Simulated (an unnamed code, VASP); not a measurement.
**Two plane-wave programs on CoIr2**

```
Co Ir
1.0
     0.00000    3.33764    3.33764
     3.33764    0.00000    3.33764
     3.33764    3.33764    0.00000
Co Ir
2 4
Direct
  0.00000 0.00000 0.00000
  0.25000 0.25000 0.25000
  0.62500 0.62500 0.62500
  0.12500 0.62500 0.62500
  0.62500 0.62500 0.12500
  0.62500 0.12500 0.62500
```

Alike in both runs: task relaxation of cell and atoms; functional PBE; k mesh 4 × 4 × 4; occupations gaussian, width 0.1 eV; collinear spin.

```csv
,VASP,unnamed code
version,VASP 6.6.1,unnamed code
potentials or method,"VASP PAW PBE potentials, release 64 (Co, Ir), cutoff 600 eV","scalar-relativistic, plane waves, PAW"
valence electrons in the cell,54,102
```

The unnamed code gave:

```
gap on the k mesh at the Fermi level, each at its own relaxed structure (eV) : none
net moment per atom (μB)                                                     : 1.04
size of the moment on the site where the two differ most (μB)                : 2.21
relaxed volume (Å³/atom)                                                     : 15.60
relaxed length of the cell vector where the two differ most in proportion (Å)              : 5.097
```

**Question.** Which values does VASP return?

**Answer.** gap on the k mesh at the Fermi level, each at its own relaxed structure (eV): none; net moment per atom (μB): 1.05; size of the moment on the site where the two differ most (μB): 2.17; relaxed volume (Å³/atom): 15.63; relaxed length of the cell vector where the two differ most in proportion (Å): 5.099.

Site moments also hang on the region over which each program counts them. A gap of «none» marks a metal or a gap that the smearing closes. VASP's potentials hold 54 valence electrons a cell and the unnamed code's 102, so a difference there can come from the potentials and not from the codes.

The k mesh is coarse, so the values compare programs but aren't converged. Spin-orbit coupling is off throughout. Noted on VASP's run: the volume moved by over 15 %.

How long it took:

- unnamed code: 64 s of wall time on 1 thread of an Intel Xeon Platinum 8259CL (Skylake/Cascade Lake), started by `dft run input.yaml --threads 1 --pin off --max-ram 2560MiB --backend cpu --events-out ev --progress --plain --runs-dir out`.

Each time is that of a single run on a shared host, so it is rough. The unnamed code's time covers its whole relaxation, of 8 steps. The unnamed code was a development build.
